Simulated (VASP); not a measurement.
# TePb (Fm-3m) in VASP: notebook

Runs on TePb. Level: PBE+D3(BJ). Tasks: single point, relaxation of cell and atoms.

All numbers are computed with VASP 6.6.1; they aren't measurements. Logs are shortened: lines on timing, memory, paths and dates and some standing lists are left out, and cuts for length are marked.

## (1) The cell of the first run

Symmetry: Fm-3m, No. 225, cubic system. Conventional cell: a = 6.440 Å, b = 6.440 Å, c = 6.440 Å, α = 90.00°, β = 90.00°, γ = 90.00°. Pb (site symmetry m-3m) has 6 Te at 3.22 Å within 4.2 Å. Within 4.2 Å of Te (site symmetry m-3m) lie 6 Pb at 3.22 Å.

## (2) Single point, PBE+D3(BJ)

File INCAR:

```
SYSTEM = TePb
PREC = Accurate
ENCUT = 500
EDIFF = 1E-6
ISMEAR = 0
SIGMA = 0.1
LREAL = .FALSE.
LASPH = .TRUE.
NELM = 120
ALGO = Normal
ISIF = 2
LWAVE = .FALSE.
LCHARG = .FALSE.
GGA = PE
IVDW = 12
NBANDS = 17
GGA_COMPAT = .FALSE.
```

File KPOINTS:

```
regular mesh
0
G
  6 6 6
  0 0 0
```

File POSCAR:

```
TePb
1.0
    0.0000000000      3.2200000000      3.2200000000
    3.2200000000      0.0000000000      3.2200000000
    3.2200000000      3.2200000000      0.0000000000
Pb Te
1 1
Direct
    0.0000000000      0.0000000000      0.0000000000
    0.5000000000      0.5000000000      0.5000000000
```

Potentials or basis: VASP PAW PBE potentials, release 64 (Pb_d, Te).

On the command line:

```
cat potpaw_PBE.64/Pb_d/POTCAR potpaw_PBE.64/Te/POTCAR > POTCAR
mpirun -np 1 vasp_std > vasp.out
```

OUTCAR:

```text
SYSTEM = TePb
   PREC = Accurate
   ENCUT = 500
   EDIFF = 1E-6
   ISMEAR = 0
   LREAL = .FALSE.
   LASPH = .TRUE.
   NELM = 120
   ISIF = 2
   GGA = PE
   IVDW = 12
 IVDW          = 12

 ion  position               nearest neighbor table
   1  0.000  0.000  0.000-   2 3.22   2 3.22   2 3.22   2 3.22   2 3.22   2 3.22
   2  0.500  0.500  0.500-   1 3.22   1 3.22   1 3.22   1 3.22   1 3.22   1 3.22

  LATTYP: Found a face centered cubic cell.
 ALAT       =     6.4400000000

  Lattice vectors:

 A1 = (   0.0000000000,   3.2200000000,   3.2200000000)
 A2 = (   3.2200000000,   0.0000000000,   3.2200000000)
 A3 = (   3.2200000000,   3.2200000000,   0.0000000000)

Analysis of symmetry for initial positions (statically):
=====================================================================
 Subroutine PRICEL returns:
 Original cell was already a primitive cell.

 Routine SETGRP: Setting up the symmetry group for a
 face centered cubic supercell.

 Subroutine GETGRP returns: Found 48 space group operations
 (whereof 48 operations were pure point group operations)
 out of a pool of 48 trial point group operations.

The static configuration has the point symmetry O_h .

Analysis of symmetry for dynamics (positions and initial velocities):
=====================================================================
 Subroutine PRICEL returns:
 Original cell was already a primitive cell.

 Routine SETGRP: Setting up the symmetry group for a
 face centered cubic supercell.

 Subroutine GETGRP returns: Found 48 space group operations
 (whereof 48 operations were pure point group operations)
 out of a pool of 48 trial point group operations.

The dynamic configuration has the point symmetry O_h .

 Subroutine INISYM returns: Found 48 space group operations
 (whereof 48 operations are pure point group operations),
 and found     1 'primitive' translations

----------------------------------------------------------------------------------------

                                     Primitive cell

  volume of cell :      66.7725

  direct lattice vectors                    reciprocal lattice vectors
     0.000000000  3.220000000  3.220000000    -0.155279503  0.155279503  0.155279503
     3.220000000  0.000000000  3.220000000     0.155279503 -0.155279503  0.155279503
     3.220000000  3.220000000  0.000000000     0.155279503  0.155279503 -0.155279503

  length of vectors
     4.553767671  4.553767671  4.553767671     0.268951989  0.268951989  0.268951989

  position of ions in fractional coordinates (direct lattice)
     0.000000000  0.000000000  0.000000000
     0.500000000  0.500000000  0.500000000

  ion indices of the primitive-cell ions
   primitive index   ion index
                 1           1
                 2           2

----------------------------------------------------------------------------------------

 KPOINTS: regular mesh

Automatic generation of k-mesh.
 Grid dimensions read from file:
 generate k-points for:    6    6    6

 Generating k-lattice:

  Cartesian coordinates                     Fractional coordinates (reciprocal lattice)
    -0.025879917  0.025879917  0.025879917     0.166666667  0.000000000  0.000000000
     0.025879917 -0.025879917  0.025879917     0.000000000  0.166666667  0.000000000
     0.025879917  0.025879917 -0.025879917     0.000000000  0.000000000  0.166666667

  Length of vectors
     0.044825331  0.044825331  0.044825331

  Shift w.r.t. Gamma in fractional coordinates (k-lattice)
     0.000000000  0.000000000  0.000000000

 Subroutine IBZKPT returns following result:
 ===========================================

 Found     16 irreducible k-points:

 Following reciprocal coordinates:
            Coordinates               Weight
  0.000000  0.000000  0.000000      1.000000
  0.166667  0.000000  0.000000      8.000000
  0.333333  0.000000  0.000000      8.000000
  0.500000  0.000000  0.000000      4.000000
  0.166667  0.166667  0.000000      6.000000
  0.333333  0.166667  0.000000     24.000000
[... 8 lines left out ...]
 -0.333333  0.333333  0.166667     24.000000
 -0.333333  0.500000  0.166667     12.000000
   k-points           NKPTS =     16   k-points in BZ     NKDIM =     16   number of bands    NBANDS=     17
   number of dos      NEDOS =    301   number of ions     NIONS =      2
   total plane-waves  NPLWV =  46656
   dimension x,y,z NGX =    36 NGY =   36 NGZ =   36
   dimension x,y,z NGXF=    72 NGYF=   72 NGZF=   72
   ions per type =               1   1
   NGX,Y,Z   is equivalent  to a cutoff of  13.14, 13.14, 13.14 a.u.
   NGXF,Y,Z  is equivalent  to a cutoff of  26.29, 26.29, 26.29 a.u.
 SYSTEM =  TePb
   PREC   = accura    normal or accurate (medium, high low for compatibility)
   ISTART =      0    job   : 0-new  1-cont  2-samecut
   ICHARG =      2    charge: 1-file 2-atom 10-const
   ISPIN  =      1    spin polarized calculation?
   LNONCOLLINEAR =      F non collinear calculations
   LSORBIT =      F    spin-orbit coupling
   LASPH  =      T    aspherical Exc in radial PAW
   ENCUT  =  500.0 eV  36.75 Ry    6.06 a.u.   8.30  8.30  8.30*2*pi/ulx,y,z
   NELM   =    120;   NELMIN=  2; NELMDL= -5     # of ELM steps
   EDIFF  = 0.1E-05   stopping-criterion for ELM
   LREAL  =      F    real-space projection
   EDIFFG = 0.1E-04   stopping-criterion for IOM
   NSW    =      0    number of steps for IOM
   IBRION =     -1    ionic relax: 0-MD 1-quasi-New 2-CG
   NFREE  =      0    steps in history (QN), initial steepest desc. (CG)
   ISIF   =      2    stress and relaxation
   ISYM   =      2    0-nonsym 1-usesym 2-fastsym
   POTIM  = 0.5000    time-step for ionic-motion
   TEBEG  =    0.0;   TEEND  =   0.0 temperature during run
   PSTRESS=    0.0 pullay stress
   NELECT =      20.0000    total number of electrons
   NUPDOWN=      -1.0000    fix difference up-down
   EMIN   =  10.00;   EMAX   =-10.00  energy-range for DOS
   EFERMI =   0.00;   METHOD = LEGACY
   ISMEAR =     0;   SIGMA  =   0.10  broadening in eV -4-tet -1-fermi 0-gaus
   EFERMI_NEDOS =   21; number of points for ismear=-14 and -15
   IALGO  =     38    algorithm
   IMIX   =      4    mixing-type and parameters
     AMIX     =   0.40;   BMIX     =  1.00
     AMIX_MAG =   1.60;   BMIX_MAG =  1.00
  volume/ion in A,a.u.               =      33.39       225.30
[... 49 lines left out ...]
      2     -10.9852      2.00000
      3     -10.9710      2.00000
      4     -10.9677      2.00000
      5     -10.9677      2.00000
      6      -6.1069      2.00000
[... 9 lines left out ...]
     16      12.0407      0.00000
     17      14.7661      0.00000

 k-point     3 :       0.3333    0.0000    0.0000
  band No.  band energies     occupation
      1     -10.9933      2.00000
      2     -10.9933      2.00000
      3     -10.9698      2.00000
      4     -10.9584      2.00000
      5     -10.9584      2.00000
      6      -5.4504      2.00000
[... 9 lines left out ...]
     16      13.4072      0.00000
     17      16.8237      0.00000

 k-point     4 :       0.5000    0.0000    0.0000
  band No.  band energies     occupation
      1     -10.9975      2.00000
      2     -10.9975      2.00000
      3     -10.9694      2.00000
      4     -10.9536      2.00000
      5     -10.9536      2.00000
      6      -4.8845      2.00000
[... 9 lines left out ...]
     16      14.9949      0.00000
     17      15.0266      0.00000

 k-point     5 :       0.1667    0.1667    0.0000
  band No.  band energies     occupation
      1     -10.9938      2.00000
      2     -10.9789      2.00000
      3     -10.9743      2.00000
      4     -10.9653      2.00000
      5     -10.9653      2.00000
      6      -6.0276      2.00000
[... 9 lines left out ...]
     16      12.8801      0.00000
     17      13.8461      0.00000

 k-point     6 :       0.3333    0.1667    0.0000
  band No.  band energies     occupation
      1     -11.0054      2.00000
      2     -10.9821      2.00000
      3     -10.9735      2.00000
      4     -10.9595      2.00000
      5     -10.9566      2.00000
      6      -5.5123      2.00000
[... 9 lines left out ...]
     16      14.2111      0.00000
     17      15.5312      0.00000

 k-point     7 :       0.5000    0.1667    0.0000
  band No.  band energies     occupation
      1     -11.0088      2.00000
      2     -10.9901      2.00000
      3     -10.9682      2.00000
      4     -10.9570      2.00000
      5     -10.9519      2.00000
      6      -4.8404      2.00000
[... 9 lines left out ...]
     16      15.1642      0.00000
     17      15.6889      0.00000

 k-point     8 :      -0.3333    0.1667    0.0000
  band No.  band energies     occupation
      1     -11.0009      2.00000
      2     -10.9942      2.00000
      3     -10.9665      2.00000
      4     -10.9572      2.00000
      5     -10.9566      2.00000
      6      -5.0308      2.00000
[... 9 lines left out ...]
     16      14.5642      0.00000
     17      16.0495      0.00000

 k-point     9 :      -0.1667    0.1667    0.0000
  band No.  band energies     occupation
      1     -10.9916      2.00000
      2     -10.9891      2.00000
      3     -10.9699      2.00000
      4     -10.9646      2.00000
      5     -10.9605      2.00000
      6      -5.7251      2.00000
[... 9 lines left out ...]
     16      13.9536      0.00000
     17      14.2587      0.00000

 k-point    10 :       0.3333    0.3333    0.0000
  band No.  band energies     occupation
      1     -11.0268      2.00000
      2     -10.9795      2.00000
      3     -10.9730      2.00000
      4     -10.9517      2.00000
      5     -10.9517      2.00000
      6      -5.1982      2.00000
[... 9 lines left out ...]
     16      14.8926      0.00000
     17      15.6506      0.00000

 k-point    11 :       0.5000    0.3333    0.0000
  band No.  band energies     occupation
      1     -11.0341      2.00000
      2     -10.9770      2.00000
      3     -10.9762      2.00000
      4     -10.9497      2.00000
      5     -10.9476      2.00000
      6      -4.7115      2.00000
[... 9 lines left out ...]
     16      15.7950      0.00000
     17      16.6294      0.00000

 k-point    12 :      -0.3333    0.3333    0.0000
  band No.  band energies     occupation
      1     -11.0207      2.00000
      2     -10.9859      2.00000
      3     -10.9671      2.00000
      4     -10.9565      2.00000
      5     -10.9510      2.00000
      6      -4.5797      2.00000
[... 9 lines left out ...]
     16      14.1061      0.00000
     17      16.1115      0.00000

 k-point    13 :       0.5000    0.5000    0.0000
  band No.  band energies     occupation
      1     -11.0474      2.00000
      2     -10.9821      2.00000
      3     -10.9701      2.00000
      4     -10.9446      2.00000
      5     -10.9446      2.00000
      6      -4.6257      2.00000
[... 9 lines left out ...]
     16      16.7676      0.00000
     17      16.8321      0.00000

 k-point    14 :       0.5000    0.3333    0.1667
  band No.  band energies     occupation
      1     -11.0168      2.00000
      2     -10.9837      2.00000
      3     -10.9716      2.00000
      4     -10.9557      2.00000
      5     -10.9520      2.00000
      6      -4.9706      2.00000
[... 9 lines left out ...]
     16      14.8178      0.00000
     17      15.3283      0.00000

 k-point    15 :      -0.3333    0.3333    0.1667
  band No.  band energies     occupation
      1     -11.0202      2.00000
      2     -10.9867      2.00000
      3     -10.9643      2.00000
      4     -10.9618      2.00000
      5     -10.9482      2.00000
      6      -4.5789      2.00000
[... 9 lines left out ...]
     16      16.0228      0.00000
     17      16.2123      0.00000

 k-point    16 :      -0.3333    0.5000    0.1667
  band No.  band energies     occupation
      1     -11.0339      2.00000
      2     -10.9793      2.00000
      3     -10.9732      2.00000
      4     -10.9544      2.00000
      5     -10.9446      2.00000
      6      -4.5096      2.00000
[... 9 lines left out ...]
     16      16.5119      0.00000
     17      17.3229      0.00000

------------------------ aborting loop because EDIFF is reached ----------------------------------------

 Edisp (eV)   -0.81325

 E8    (eV) :    -0.3940

  FORCE on cell =-STRESS in cart. coord.  units (eV):
  Direction    XX          YY          ZZ          XY          YZ          ZX
  --------------------------------------------------------------------------------------
  -------------------------------------------------------------------------------------
  Total       0.23492     0.23492     0.23492    -0.00000    -0.00000     0.00000
  in kB       5.63685     5.63685     5.63685    -0.00000    -0.00000     0.00000
  external pressure =        5.64 kB  Pullay stress =        0.00 kB

 VOLUME and BASIS-vectors are now :
 -----------------------------------------------------------------------------
  energy-cutoff  :      500.00
  volume of cell :       66.77
      direct lattice vectors                 reciprocal lattice vectors
     0.000000000  3.220000000  3.220000000    -0.155279503  0.155279503  0.155279503
     3.220000000  0.000000000  3.220000000     0.155279503 -0.155279503  0.155279503
     3.220000000  3.220000000  0.000000000     0.155279503  0.155279503 -0.155279503

 POSITION                                       TOTAL-FORCE (eV/Angst)
 -----------------------------------------------------------------------------------
      0.00000      0.00000      0.00000         0.000000      0.000000     -0.000000
      3.22000      3.22000      3.22000         0.000000      0.000000      0.000000
 -----------------------------------------------------------------------------------
    total drift:                               -0.000000      0.000000      0.000000

  FREE ENERGIE OF THE ION-ELECTRON SYSTEM (eV)
  ---------------------------------------------------
  free  energy   TOTEN  =        -8.3051369993 eV

  energy  without entropy=       -8.3051369929  energy(sigma->0) =       -8.30513700
```

It took 32 s on 1 thread of Intel Xeon 8481C, shared host; peak memory 0.21 GiB.

Results:

```
Free energy                : -8.3051 eV
Pressure                   : 0.6 GPa
Band gap on the k mesh     : 0.71 eV
Dispersion energy per atom : -0.407 eV
```

Caveat: spin-orbit coupling is left out, which moves the levels of the heavy elements. A k mesh can miss the band edges.

## (3) Relaxation of cell and atoms, PBE+D3(BJ)

File INCAR:

```
SYSTEM = TePb
PREC = Accurate
ENCUT = 500
EDIFF = 1E-7
ISMEAR = 0
SIGMA = 0.02
LREAL = .FALSE.
LASPH = .TRUE.
NELM = 120
ALGO = Normal
ISIF = 3
LWAVE = .FALSE.
LCHARG = .FALSE.
GGA = PE
IVDW = 12
IBRION = 2
NSW = 100
EDIFFG = -0.002
GGA_COMPAT = .FALSE.
NELMIN = 4
```

File KPOINTS:

```
regular mesh
0
G
  8 8 8
  0 0 0
```

POSCAR is that of step 2.

Potentials or basis: VASP PAW PBE potentials, release 64 (Pb_d, Te).

On the command line:

```
cat potpaw_PBE.64/Pb_d/POTCAR potpaw_PBE.64/Te/POTCAR > POTCAR
mpirun -np 1 vasp_std > vasp.out
```

Run time: 56 s. Hardware: 1 thread of Intel Xeon 8481C, shared host; peak memory 0.23 GiB.

It converged, with:

| Property | Result |
| --- | --- |
| Free energy | -8.3059 eV |
| Relaxed volume | 33.82 Å³/atom |
| Relaxed cell | a = 4.573 Å, b = 4.573 Å, c = 4.573 Å, α = 60.00°, β = 60.00°, γ = 60.00° |
| Space group after relaxing (to 0.1 Å) | Fm-3m (No. 225) |
| Energy gained by relaxing | 0.8 meV/atom |
| Ionic steps | 3 |
| Pressure after relaxing | 0.0 GPa |
| Band gap on the k mesh | 0.74 eV |
| Dispersion energy per atom | -0.401 eV |

The path:
| step | energy change (eV) | largest force (eV/Å) | pressure (GPa) | volume (Å³) |
| --- | --- | --- | --- | --- |
| 1 | 0.0000 | 0.0000 | 0.58 | 66.77 |
| 2 | -0.0014 | 0.0000 | -0.19 | 67.95 |
| 3 | -0.0015 | 0.0000 | 0.01 | 67.64 |

Final structure:
```cif
data_structure
_symmetry_space_group_name_H-M 'P 1'
_symmetry_Int_Tables_number 1
_cell_length_a 4.5734
_cell_length_b 4.5734
_cell_length_c 4.5734
_cell_angle_alpha 60.000
_cell_angle_beta 60.000
_cell_angle_gamma 60.000
_cell_volume 67.64
loop_
_atom_site_label
_atom_site_type_symbol
_atom_site_fract_x
_atom_site_fract_y
_atom_site_fract_z
_atom_site_occupancy
Pb1 Pb 0.00000 0.00000 0.00000 1
Te1 Te 0.50000 0.50000 0.50000 1
```

Levels at points of the mesh, in eV from the valence-band top:
| k point | band 6 | band 7 | band 8 | band 9 | band 10 | band 11 | band 12 | band 13 | band 14 |
| --- | --- | --- | --- | --- | --- | --- | --- | --- | --- |
| (0.00, 0.00, 0.00) | -12.00 | -5.60 | -1.34 | -1.34 | -1.34 | 4.07 | 4.07 | 4.07 | 5.80 |
| (0.50, 0.00, 0.00) | -10.57 | -8.57 | -0.88 | -0.88 | 0.00 | 0.74 | 1.28 | 1.28 | 8.39 |
| (0.50, 0.50, 0.00) | -10.32 | -7.29 | -4.48 | -2.79 | -2.79 | 3.30 | 5.47 | 5.47 | 6.69 |

Caveat: spin-orbit coupling is left out, which moves the levels of the heavy elements.

## (4) Single point, PBE+D3(BJ)

This run uses another cell than the first one, of 33.86 Å³/atom.

File INCAR:

```
  PREC = Accurate
  ENCUT = 500
  EDIFF = 1E-6
  ISMEAR = 0
  SIGMA = 0.02
  LREAL = False
  LASPH = True
  NELM = 120
  ALGO = Normal
  ISIF = 2
  LWAVE = False
  LCHARG = True
  GGA = PE
  IVDW = 12
  LELF = True
  LVHAR = True
  NBANDS = 17
  GGA_COMPAT = False
```

File KPOINTS:

```
Automatic mesh
0
Gamma
  8 8 8
```

File POSCAR:

```
TePb
1.0
    0.0000000000      3.2351593584      3.2351593584
    3.2351593584      0.0000000000      3.2351593584
    3.2351593584      3.2351593584      0.0000000000
Pb Te
1 1
Direct
    0.0000000000      0.0000000000      0.0000000000
    0.5000000000      0.5000000000      0.5000000000
```

On the command line:

```
cat potpaw_PBE.64/Pb_d/POTCAR potpaw_PBE.64/Te/POTCAR > POTCAR
mpirun -np 1 vasp_std > vasp.out
```

Run time: 28 s. Hardware: 1 thread of Intel Xeon 8481C, shared host; peak memory 0.22 GiB.

The run converged. Its results:

```yaml
Free_energy: -8.3061 eV
Pressure: -0.1 GPa
Band_gap_on_the_k_mesh: 0.74 eV
Dispersion_energy_per_atom: -0.401 eV
```

Levels at points of the mesh, in eV from the valence-band top:
```
           k point  band 6  band 7  band 8  band 9  band 10  band 11  band 12  band 13  band 14  band 15
(0.00, 0.00, 0.00)  -11.99   -5.60   -1.33   -1.33    -1.33     4.07     4.07     4.07     5.80     5.80
(0.50, 0.00, 0.00)  -10.56   -8.57   -0.88   -0.88     0.00     0.74     1.28     1.28     8.39     9.24
(0.50, 0.50, 0.00)  -10.32   -7.29   -4.47   -2.78    -2.78     3.31     5.46     5.46     6.69    10.09
```

Caveat: spin-orbit coupling is left out, which moves the levels of the heavy elements. A k mesh can miss the band edges.

## (5) Summary

```csv
task,cell,k mesh,smearing,gap on the mesh (eV),pressure (GPa)
single point,"a = 4.554 Å, angles 60.0°, 2 atoms",6 × 6 × 6,gaussian 0.1 eV,0.71,0.6
relaxation of cell and atoms,"relaxed from a = 4.554 Å, angles 60.0°, 2 atoms",8 × 8 × 8,gaussian 0.02 eV,0.74,0.0
single point,"a = 4.575 Å, angles 60.0°, 2 atoms",8 × 8 × 8,gaussian 0.02 eV,0.74,-0.1
```

Alike in all rows: level PBE+D3(BJ); potentials or basis VASP PAW PBE potentials, release 64 (Pb_d, Te); no spin polarisation; cutoff (eV) 500.

Caveats: spin-orbit coupling is left out, which moves the levels of the heavy elements.

Total energies depend on the potentials used, so only differences within one code and one set of settings carry meaning.
